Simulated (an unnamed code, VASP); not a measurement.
## Ge: VASP beside the unnamed code

File INCAR:

```
SYSTEM = Ge
ALGO = Normal ; EDIFF = 1E-6
EDIFFG = -0.04 ; ENCUT = 600
GGA = PE ; IBRION = 2
ISIF = 3 ; ISMEAR = 0
LASPH = .True. ; LCHARG = .False.
LREAL = .False. ; LWAVE = .False.
NELM = 100 ; NSW = 90
PREC = Accurate ; SIGMA = 0.1
```

KPOINTS

```
k-points
0
Gamma
  8 8 8
  0 0 0
```

File POSCAR:

```
Ge
1.0
   -3.4993341500      3.4993341500      1.2623633600
    3.4993341500     -3.4993341500      1.2623633600
    3.4993341500      3.4993341500     -1.2623633600
Ge
4
Direct
    0.3750000000      0.6250000000      0.7500000000
    0.8750000000      0.6250000000      0.2500000000
    0.3750000000      0.1250000000      0.7500000000
    0.3750000000      0.6250000000      0.2500000000
```

Input for the unnamed code:

```yaml
crystal:
  lattice:
    - [-3.49933415, 3.49933415, 1.26236336]
    - [3.49933415, -3.49933415, 1.26236336]
    - [3.49933415, 3.49933415, -1.26236336]
  atoms:
    - { symbol: Ge, position: [0.375, 0.625, 0.75] }
    - { symbol: Ge, position: [0.875, 0.625, 0.25] }
    - { symbol: Ge, position: [0.375, 0.125, 0.75] }
    - { symbol: Ge, position: [0.375, 0.625, 0.25] }
basis:
  ecutwfc: 420
kpoints:
  mp_grid: { grid: [8, 8, 8] }
hamiltonian:
  xc: pbe
scf:
  occupations: { method: gaussian, width: 0.1 }
  lower_state_search: "off"
output:
  forces: true
  stress: true
  eigenvalues: true
relax:
  adjacent_minimum: "off"
  f_tol: 0.04
  max_steps: 70
  cell: { stress_tol: 0.4 }
```

Alike in both runs: task relaxation of cell and atoms; functional PBE; k mesh 8 × 8 × 8; occupations gaussian, width 0.1 eV; no spin polarisation.

|  | VASP | unnamed code |
| --- | --- | --- |
| version | VASP 6.6.1 | unnamed code |
| potentials or method | VASP PAW PBE potentials, release 64 (Ge_d) | scalar-relativistic, plane waves, PAW |
| plane-wave cutoff (eV) | 600 | 420 |
| valence electrons in the cell | 56 | 56 |

|  | VASP | unnamed code | unnamed code less VASP |
| --- | --- | --- | --- |
| gap on the k mesh at the Fermi level, each at its own relaxed structure (eV) | none | none | - |
| relaxed volume (Å³/atom) | 19.88 | 19.90 | +0.018 |
| relaxed length of the cell vector where the two differ most in proportion (Å) | 5.461 | 5.463 | +0.0019 |

A gap of «none» marks a metal or a gap that the smearing closes.

Noted on VASP's run: the volume moved by over 15 %.

How long it took:

|  | VASP | unnamed code |
| --- | --- | --- |
| wall time | not given | 61 s |
| run on | 1 core | 1 thread |
| processor | AMD EPYC 9R45 (Zen 5) | Arm Neoverse V1 |
| launch command | `mpirun -np 1 vasp_std > vasp.out` | `dft run input.yaml --threads 1 --pin off --max-ram 2560MiB --backend cpu --events-out ev --progress --plain --runs-dir out` |

Each run was timed once on a shared host, so it is rough. The unnamed code's time covers its whole relaxation, of 8 steps. The unnamed code was a development build. These times show the scale of the cost.
